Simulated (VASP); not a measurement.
# Ti3SiPd2 (P4/mmm) in VASP: further runs

Ti3SiPd2 is run at these levels: PBE; tasks: single point.

Program: VASP 6.6.1. These are calculated values, not measurements. Logs are shortened: lines on timing, memory, paths and dates and some standing lists are left out, and cuts for length are marked.

## Step 1: The cell of the first run

It takes space group P4/mmm (No. 123, tetragonal). The conventional cell has a = 2.834 Å, b = 2.834 Å, c = 11.367 Å, α = 90.00°, β = 90.00°, γ = 90.00°. Ti (site symmetry 4/mmm) has 8 Pd at 2.76 Å and 4 Ti at 2.83 Å within 3.6 Å. Within 3.6 Å of Ti (site symmetry 4mm) lie 4 Si at 2.69 Å and 4 Pd at 2.82 Å and 5 Ti at 2.83 to 3.59 Å. Within 3.5 Å of Si (site symmetry 4/mmm) lie 8 Ti at 2.69 Å and 4 Si at 2.83 Å. Pd (site symmetry 4mm) has 8 Ti at 2.76 to 2.82 Å and 4 Pd at 2.83 Å within 3.6 Å.

The cell was generated, and may not be a known phase.

## Step 2: Single point, PBE

File INCAR:

```
SYSTEM = Ti3SiPd2
PREC = Accurate
ENCUT = 500
EDIFF = 1E-6
ISMEAR = 0
SIGMA = 0.2
LREAL = .False.
LASPH = .True.
NELM = 120
ALGO = Normal
ISIF = 2
LWAVE = .False.
LCHARG = .False.
GGA = PE
NBANDS = 39
GGA_COMPAT = .False.
```

File KPOINTS:

```
regular mesh
0
Gamma
  5 5 2
  0 0 0
```

File POSCAR:

```
Ti3SiPd2
1.0
    2.8337975700      0.0000000000      0.0000000000
    0.0000000000      2.8337975700      0.0000000000
    0.0000000000      0.0000000000     11.3669322329
Ti Si Pd
3 1 2
Direct
    0.0000000000      0.0000000000      0.0000000000
    0.0000000000      0.0000000000      0.6578465392
    0.0000000000      0.0000000000      0.3421534608
    0.5000000000      0.5000000000      0.5000000000
    0.5000000000      0.5000000000      0.8328718968
    0.5000000000      0.5000000000      0.1671281032
```

Potentials or basis: VASP PAW PBE potentials, release 64 (Ti_sv, Si, Pd).

Run with:

```sh
$ cat potpaw_PBE.64/Ti_sv/POTCAR potpaw_PBE.64/Si/POTCAR potpaw_PBE.64/Pd/POTCAR > POTCAR
$ mpirun -np 1 vasp_std > vasp.out
```

OUTCAR:

```text
SYSTEM = Ti3SiPd2
   PREC = Accurate
   ENCUT = 500
   EDIFF = 1E-6
   ISMEAR = 0
   LREAL = .False.
   LASPH = .True.
   NELM = 120
   ISIF = 2
   GGA = PE

 ion  position               nearest neighbor table
   1  0.000  0.000  0.000-   5 2.76   6 2.76   5 2.76   6 2.76   5 2.76   6 2.76   5 2.76   6 2.76

   2  0.000  0.000  0.658-   4 2.69   4 2.69   4 2.69   4 2.69   5 2.82   5 2.82   5 2.82   5 2.82

   3  0.000  0.000  0.342-   4 2.69   4 2.69   4 2.69   4 2.69   6 2.82   6 2.82   6 2.82   6 2.82

   4  0.500  0.500  0.500-   2 2.69   3 2.69   2 2.69   3 2.69   2 2.69   3 2.69   2 2.69   3 2.69

   5  0.500  0.500  0.833-   1 2.76   1 2.76   1 2.76   1 2.76   2 2.82   2 2.82   2 2.82   2 2.82

   6  0.500  0.500  0.167-   1 2.76   1 2.76   1 2.76   1 2.76   3 2.82   3 2.82   3 2.82   3 2.82

  LATTYP: Found a simple tetragonal cell.
 ALAT       =     2.8337975700
 C/A-ratio  =     4.0112012069

  Lattice vectors:

 A1 = (   2.8337975700,   0.0000000000,   0.0000000000)
 A2 = (   0.0000000000,   2.8337975700,   0.0000000000)
 A3 = (   0.0000000000,   0.0000000000,  11.3669322329)

Analysis of symmetry for initial positions (statically):
=====================================================================
 Subroutine PRICEL returns:
 Original cell was already a primitive cell.

 Routine SETGRP: Setting up the symmetry group for a
 simple tetragonal supercell.

 Subroutine GETGRP returns: Found 16 space group operations
 (whereof 16 operations were pure point group operations)
 out of a pool of 16 trial point group operations.

The static configuration has the point symmetry D_4h.

Analysis of symmetry for dynamics (positions and initial velocities):
=====================================================================
 Subroutine PRICEL returns:
 Original cell was already a primitive cell.

 Routine SETGRP: Setting up the symmetry group for a
 simple tetragonal supercell.

 Subroutine GETGRP returns: Found 16 space group operations
 (whereof 16 operations were pure point group operations)
 out of a pool of 16 trial point group operations.

The dynamic configuration has the point symmetry D_4h.

 Subroutine INISYM returns: Found 16 space group operations
 (whereof 16 operations are pure point group operations),
 and found     1 'primitive' translations

----------------------------------------------------------------------------------------

                                     Primitive cell

  volume of cell :      91.2811

  direct lattice vectors                    reciprocal lattice vectors
     2.833797570  0.000000000  0.000000000     0.352883357  0.000000000  0.000000000
     0.000000000  2.833797570  0.000000000     0.000000000  0.352883357  0.000000000
     0.000000000  0.000000000 11.366932233     0.000000000  0.000000000  0.087974484

  length of vectors
     2.833797570  2.833797570 11.366932233     0.352883357  0.352883357  0.087974484

  position of ions in fractional coordinates (direct lattice)
     0.000000000  0.000000000  0.000000000
     0.000000000  0.000000000  0.657846539
     0.000000000  0.000000000  0.342153461
     0.500000000  0.500000000  0.500000000
     0.500000000  0.500000000  0.832871897
     0.500000000  0.500000000  0.167128103

  ion indices of the primitive-cell ions
   primitive index   ion index
                 1           1
                 2           2
                 3           3
                 4           4
                 5           5
                 6           6

----------------------------------------------------------------------------------------

 KPOINTS: regular mesh

Automatic generation of k-mesh.
 Grid dimensions read from file:
 generate k-points for:    5    5    2

 Generating k-lattice:

  Cartesian coordinates                     Fractional coordinates (reciprocal lattice)
     0.070576671  0.000000000  0.000000000     0.200000000  0.000000000  0.000000000
     0.000000000  0.070576671  0.000000000     0.000000000  0.200000000  0.000000000
     0.000000000  0.000000000  0.043987242     0.000000000  0.000000000  0.500000000

  Length of vectors
     0.070576671  0.070576671  0.043987242

  Shift w.r.t. Gamma in fractional coordinates (k-lattice)
     0.000000000  0.000000000  0.000000000

 Subroutine IBZKPT returns following result:
 ===========================================

 Found     12 irreducible k-points:

 Following reciprocal coordinates:
            Coordinates               Weight
  0.000000  0.000000  0.000000      1.000000
  0.200000  0.000000  0.000000      4.000000
  0.400000  0.000000  0.000000      4.000000
  0.200000  0.200000  0.000000      4.000000
  0.400000  0.200000  0.000000      8.000000
  0.400000  0.400000  0.000000      4.000000
  0.000000  0.000000  0.500000      1.000000
  0.200000  0.000000  0.500000      4.000000
  0.400000  0.000000  0.500000      4.000000
  0.200000  0.200000  0.500000      4.000000
  0.400000  0.200000  0.500000      8.000000
  0.400000  0.400000  0.500000      4.000000
   k-points           NKPTS =     12   k-points in BZ     NKDIM =     12   number of bands    NBANDS=     39
   number of dos      NEDOS =    301   number of ions     NIONS =      6
   total plane-waves  NPLWV =  48384
   dimension x,y,z NGX =    24 NGY =   24 NGZ =   84
   dimension x,y,z NGXF=    48 NGYF=   48 NGZF=  168
   ions per type =               3   1   2
   NGX,Y,Z   is equivalent  to a cutoff of  14.08, 14.08, 12.29 a.u.
   NGXF,Y,Z  is equivalent  to a cutoff of  28.16, 28.16, 24.57 a.u.
 SYSTEM =  Ti3SiPd2
   PREC   = accura    normal or accurate (medium, high low for compatibility)
   ISTART =      0    job   : 0-new  1-cont  2-samecut
   ICHARG =      2    charge: 1-file 2-atom 10-const
   ISPIN  =      1    spin polarized calculation?
   LNONCOLLINEAR =      F non collinear calculations
   LSORBIT =      F    spin-orbit coupling
   LASPH  =      T    aspherical Exc in radial PAW
   ENCUT  =  500.0 eV  36.75 Ry    6.06 a.u.   5.17  5.17 20.72*2*pi/ulx,y,z
   NELM   =    120;   NELMIN=  2; NELMDL= -5     # of ELM steps
   EDIFF  = 0.1E-05   stopping-criterion for ELM
   LREAL  =      F    real-space projection
   EDIFFG = 0.1E-04   stopping-criterion for IOM
   NSW    =      0    number of steps for IOM
   IBRION =     -1    ionic relax: 0-MD 1-quasi-New 2-CG
[... 31 lines left out ...]
 NGX is ok and might be reduce to    24

 number of electron      59.9999987 magnetization

 Free energy of the ion-electron system (eV)
  ---------------------------------------------------
  ext. energy  EPLUGINS =         0.00000000
  ---------------------------------------------------
  free energy    TOTEN  =       -42.82442436 eV

  energy without entropy =      -42.69291272  energy(sigma->0) =      -42.75866854

 E-fermi :   9.9644     XC(G=0): -12.2359

 val. band max:        9.9636794262   @ k =   0.0000   0.0000   0.0000
 cond. band min:       9.9776138339   @ k =   0.4000   0.2000   0.0000
 fundamental gap:      0.0139344077
 Fermi energy:         9.9644264281

 k-point     1 :       0.0000    0.0000    0.0000
  band No.  band energies     occupation
      1     -47.2234      2.00000
      2     -46.9457      2.00000
      3     -46.9438      2.00000
      4     -23.5509      2.00000
      5     -23.3060      2.00000
      6     -23.2708      2.00000
[... 31 lines left out ...]
     38      12.3416      0.00000
     39      12.3424      0.00000

 k-point     2 :       0.2000    0.0000    0.0000
  band No.  band energies     occupation
      1     -47.2047      2.00000
      2     -46.9263      2.00000
      3     -46.9245      2.00000
      4     -23.5327      2.00000
      5     -23.3430      2.00000
      6     -23.2843      2.00000
[... 31 lines left out ...]
     38      12.1640      0.00000
     39      12.2006      0.00000

 k-point     3 :       0.4000    0.0000    0.0000
  band No.  band energies     occupation
      1     -47.1743      2.00000
      2     -46.8947      2.00000
      3     -46.8931      2.00000
      4     -23.5923      2.00000
      5     -23.5032      2.00000
      6     -23.3666      2.00000
[... 31 lines left out ...]
     38      12.0698      0.00000
     39      12.1627      0.00000

 k-point     4 :       0.2000    0.2000    0.0000
  band No.  band energies     occupation
      1     -47.1862      2.00000
      2     -46.9072      2.00000
      3     -46.9055      2.00000
      4     -23.5151      2.00000
      5     -23.3319      2.00000
      6     -23.3214      2.00000
[... 31 lines left out ...]
     38      11.7307      0.00000
     39      11.8113      0.00000

 k-point     5 :       0.4000    0.2000    0.0000
  band No.  band energies     occupation
      1     -47.1561      2.00000
      2     -46.8760      2.00000
      3     -46.8745      2.00000
      4     -23.5722      2.00000
      5     -23.4865      2.00000
      6     -23.3442      2.00000
[... 31 lines left out ...]
     38      12.1512      0.00000
     39      12.3569      0.00000

 k-point     6 :       0.4000    0.4000    0.0000
  band No.  band energies     occupation
      1     -47.1266      2.00000
      2     -46.8456      2.00000
      3     -46.8441      2.00000
      4     -23.5414      2.00000
      5     -23.5376      2.00000
      6     -23.4594      2.00000
[... 31 lines left out ...]
     38      12.8070      0.00000
     39      12.8839      0.00000

 k-point     7 :       0.0000    0.0000    0.5000
  band No.  band energies     occupation
      1     -47.2234      2.00000
      2     -46.9456      2.00000
      3     -46.9438      2.00000
      4     -23.5510      2.00000
      5     -23.3056      2.00000
      6     -23.2711      2.00000
[... 31 lines left out ...]
     38      12.0408      0.00000
     39      12.1104      0.00000

 k-point     8 :       0.2000    0.0000    0.5000
  band No.  band energies     occupation
      1     -47.2047      2.00000
      2     -46.9263      2.00000
      3     -46.9245      2.00000
      4     -23.5327      2.00000
      5     -23.3429      2.00000
      6     -23.2841      2.00000
[... 31 lines left out ...]
     38      12.0056      0.00000
     39      12.2362      0.00000

 k-point     9 :       0.4000    0.0000    0.5000
  band No.  band energies     occupation
      1     -47.1743      2.00000
      2     -46.8948      2.00000
      3     -46.8931      2.00000
      4     -23.5923      2.00000
      5     -23.5032      2.00000
      6     -23.3666      2.00000
[... 31 lines left out ...]
     38      11.9171      0.00000
     39      12.1384      0.00000

 k-point    10 :       0.2000    0.2000    0.5000
  band No.  band energies     occupation
      1     -47.1862      2.00000
      2     -46.9072      2.00000
      3     -46.9055      2.00000
      4     -23.5151      2.00000
      5     -23.3319      2.00000
      6     -23.3214      2.00000
[... 31 lines left out ...]
     38      11.5760      0.00000
     39      11.8102      0.00000

 k-point    11 :       0.4000    0.2000    0.5000
  band No.  band energies     occupation
      1     -47.1561      2.00000
      2     -46.8760      2.00000
      3     -46.8745      2.00000
      4     -23.5722      2.00000
      5     -23.4865      2.00000
      6     -23.3441      2.00000
[... 31 lines left out ...]
     38      12.0412      0.00000
     39      12.3614      0.00000

 k-point    12 :       0.4000    0.4000    0.5000
  band No.  band energies     occupation
      1     -47.1266      2.00000
      2     -46.8456      2.00000
      3     -46.8441      2.00000
      4     -23.5414      2.00000
      5     -23.5376      2.00000
      6     -23.4594      2.00000
[... 31 lines left out ...]
     38      12.4714      0.00000
     39      12.6740      0.00000

------------------------ aborting loop because EDIFF is reached ----------------------------------------

  FORCE on cell =-STRESS in cart. coord.  units (eV):
  Direction    XX          YY          ZZ          XY          YZ          ZX
  --------------------------------------------------------------------------------------
  -------------------------------------------------------------------------------------
  Total       -0.0653478     -0.0653478     -0.0637025      0.0000000      0.0000000      0.0000000
  in kB       -1.1469933     -1.1469933     -1.1181143      0.0000000      0.0000000      0.0000000
  external PRESSURE =      -1.1373669 kB  Pullay stress =       0.0000000 kB

 VOLUME and BASIS-vectors are now :
 -----------------------------------------------------------------------------
  energy-cutoff  :      500.00
  volume of cell :       91.28
      direct lattice vectors                 reciprocal lattice vectors
     2.833797570  0.000000000  0.000000000     0.352883357  0.000000000  0.000000000
     0.000000000  2.833797570  0.000000000     0.000000000  0.352883357  0.000000000
     0.000000000  0.000000000 11.366932233     0.000000000  0.000000000  0.087974484

 POSITION                                       TOTAL-FORCE (eV/Angst)
 -----------------------------------------------------------------------------------
      0.00000      0.00000      0.00000         0.000000      0.000000      0.000000
      0.00000      0.00000      7.47770         0.000000      0.000000     -0.010589
      0.00000      0.00000      3.88924        -0.000000      0.000000      0.010589
      1.41690      1.41690      5.68347         0.000000      0.000000      0.000000
      1.41690      1.41690      9.46720        -0.000000      0.000000     -0.019465
      1.41690      1.41690      1.89973         0.000000     -0.000000      0.019465
 -----------------------------------------------------------------------------------
    total drift:                                0.000000     -0.000000      0.000000

  FREE ENERGIE OF THE ION-ELECTRON SYSTEM (eV)
  ---------------------------------------------------
  free  energy   TOTEN  =       -42.8244243576 eV

  energy  without entropy=      -42.6929127216  energy(sigma->0) =      -42.75866854
```

Run time: 47 s. Hardware: 1 thread of Intel Xeon 8481C, shared host; peak memory 0.22 GiB.

Results:

```yaml
Free_energy: -42.8244 eV
Pressure: -0.1 GPa
Largest_force: 0.019 eV/Å
Band_gap_on_the_k_mesh: zero (bands 30 and 31 overlap by 0.74 eV)
```

Forces on the atoms (eV/Å):
```
Ti   0.000  0.000  0.000
Ti   0.000  0.000 -0.011
Ti   0.000  0.000  0.011
Si   0.000  0.000  0.000
Pd   0.000  0.000 -0.019
Pd   0.000  0.000  0.019
```

Caveat: the k points lie up to 0.44 Å⁻¹ apart, too coarse for converged energies and pressures of a metal.

## Step 3: Single point, PBE

File INCAR:

```
  ALGO = Normal
  EDIFF = 1E-6
  ENCUT = 500
  GGA = PE
  GGA_COMPAT = False
  ISIF = 2
  ISMEAR = 0
  LASPH = True
  LCHARG = False
  LREAL = False
  LWAVE = False
  NBANDS = 39
  NELM = 120
  PREC = Accurate
  SIGMA = 0.2
```

File KPOINTS:

```
k-points
0
Gamma
  5 5 2
```

File POSCAR:

```
Ti3SiPd2
1.0
    2.8308912090      0.0000000000      0.0000000000
    0.0000000000      2.8308912090      0.0000000000
    0.0000000000      0.0000000000     11.3868657203
Ti Si Pd
3 1 2
Direct
    0.5000000000      0.5000000000      0.1575547010
    0.5000000000      0.5000000000      0.8424452990
    0.5000000000      0.5000000000      0.5000000000
    0.0000000000      0.0000000000      0.0000000000
    0.0000000000      0.0000000000      0.3321588578
    0.0000000000      0.0000000000      0.6678411422
```

Potentials or basis: VASP PAW PBE potentials, release 64 (Ti_sv, Si, Pd).

Run with:

```sh
$ cat potpaw_PBE.64/Ti_sv/POTCAR potpaw_PBE.64/Si/POTCAR potpaw_PBE.64/Pd/POTCAR > POTCAR
$ mpirun -np 1 vasp_std > vasp.out
```

Wall time 49 s (1 thread of Intel Xeon 8481C, shared host); peak memory 0.22 GiB.

It converged, with:

| Property | Result |
| --- | --- |
| Free energy | -42.8243 eV |
| Pressure | -0.1 GPa |
| Largest force | 0.022 eV/Å |
| Band gap on the k mesh | zero (bands 30 and 31 overlap by 0.75 eV) |

Forces in eV/Å, atoms in the order of the input:
```
Ti   0.000  0.000  0.008
Ti   0.000  0.000 -0.008
Ti   0.000  0.000  0.000
Si   0.000  0.000  0.000
Pd   0.000  0.000  0.022
Pd   0.000  0.000 -0.022
```

Stress tensor (GPa, compression positive):
```
 0.00  0.00  0.00
 0.00  0.00  0.00
 0.00  0.00 -0.34
```

Levels at points of the mesh, in eV from the Fermi level:
```csv
k point,band 28,band 29,band 30,band 31,band 32,band 33
"(0.00, 0.00, 0.00)",-1.25,-0.90,-0.70,0.00,1.00,1.20
"(0.00, 0.00, 0.50)",-1.06,-1.03,-0.63,-0.62,1.03,1.12
```

Caveat: the k points lie up to 0.44 Å⁻¹ apart, too coarse for converged energies and pressures of a metal.

## Step 4: Single point, PBE

File INCAR:

```
SYSTEM = Ti3SiPd2
PREC = Accurate
ENCUT = 500
EDIFF = 1E-6
ISMEAR = 0
SIGMA = 0.2
LREAL = .False.
LASPH = .True.
NELM = 120
ALGO = Normal
ISIF = 2
LWAVE = .False.
LCHARG = .False.
GGA = PE
NBANDS = 39
GGA_COMPAT = .False.
```

File KPOINTS:

```
Automatic mesh
0
Gamma
  5 5 2
  0 0 0
```

File POSCAR:

```
Ti3SiPd2
1.0
    2.8338090138      0.0000000000      0.0000000000
    0.0000000000      2.8338090138      0.0000000000
    0.0000000000      0.0000000000     11.3543087039
Ti Si Pd
3 1 2
Direct
    0.0000000000      0.0000000000      0.8421175661
    0.0000000000      0.0000000000      0.1578824339
    0.0000000000      0.0000000000      0.5000000000
    0.5000000000      0.5000000000      0.0000000000
    0.5000000000      0.5000000000      0.3325278738
    0.5000000000      0.5000000000      0.6674721262
```

Run with:

```sh
$ cat potpaw_PBE.64/Ti_sv/POTCAR potpaw_PBE.64/Si/POTCAR potpaw_PBE.64/Pd/POTCAR > POTCAR
$ mpirun -np 1 vasp_std > vasp.out
```

Run time: 40 s. Hardware: 1 thread of Intel Xeon 8481C, shared host; peak memory 0.22 GiB.

The run converged. Its results:

```
Free energy            : -42.8244 eV
Pressure               : 0.1 GPa
Largest force          : 0.024 eV/Å
Band gap on the k mesh : zero (bands 30 and 31 overlap by 0.73 eV)
```

Forces on the atoms (eV/Å):
```
Ti   0.000  0.000  0.024
Ti   0.000  0.000 -0.024
Ti   0.000  0.000  0.000
Si   0.000  0.000  0.000
Pd   0.000  0.000  0.008
Pd   0.000  0.000 -0.008
```

Stress tensor (GPa, compression positive):
```
-0.02  0.00  0.00
 0.00 -0.02  0.00
 0.00  0.00  0.19
```

Levels at points of the mesh, in eV from the Fermi level:
```tsv
k point	band 28	band 29	band 30	band 31	band 32	band 33
(0.00, 0.00, 0.00)	-1.25	-0.90	-0.69	0.01	1.01	1.19
(0.00, 0.00, 0.50)	-1.06	-1.02	-0.62	-0.60	1.04	1.10
```

Caveat: the k points lie up to 0.44 Å⁻¹ apart, too coarse for converged energies and pressures of a metal.

## Step 5: Overview

| cell | gap on the mesh (eV) | pressure (GPa) | largest force (eV/Å) |
| --- | --- | --- | --- |
| a = 2.834, b = 2.834, c = 11.367 Å, 6 atoms, atomic positions A | none | -0.1 | 0.02 |
| a = 2.831, b = 2.831, c = 11.387 Å, 6 atoms, atomic positions B | none | -0.1 | 0.02 |
| a = 2.834, b = 2.834, c = 11.354 Å, 6 atoms, atomic positions C | none | 0.1 | 0.02 |

Alike in all rows: task single point; level PBE; potentials or basis VASP PAW PBE potentials, release 64 (Ti_sv, Si, Pd); no spin polarisation; k mesh 5 × 5 × 2; cutoff (eV) 500; smearing gaussian 0.2 eV.

Caveats: all runs use coarse meshes.

Total energies depend on the potentials used, so only differences within one code and one set of settings carry meaning.

The gap in the log of VASP goes by the Fermi energy; the results here count the filled bands.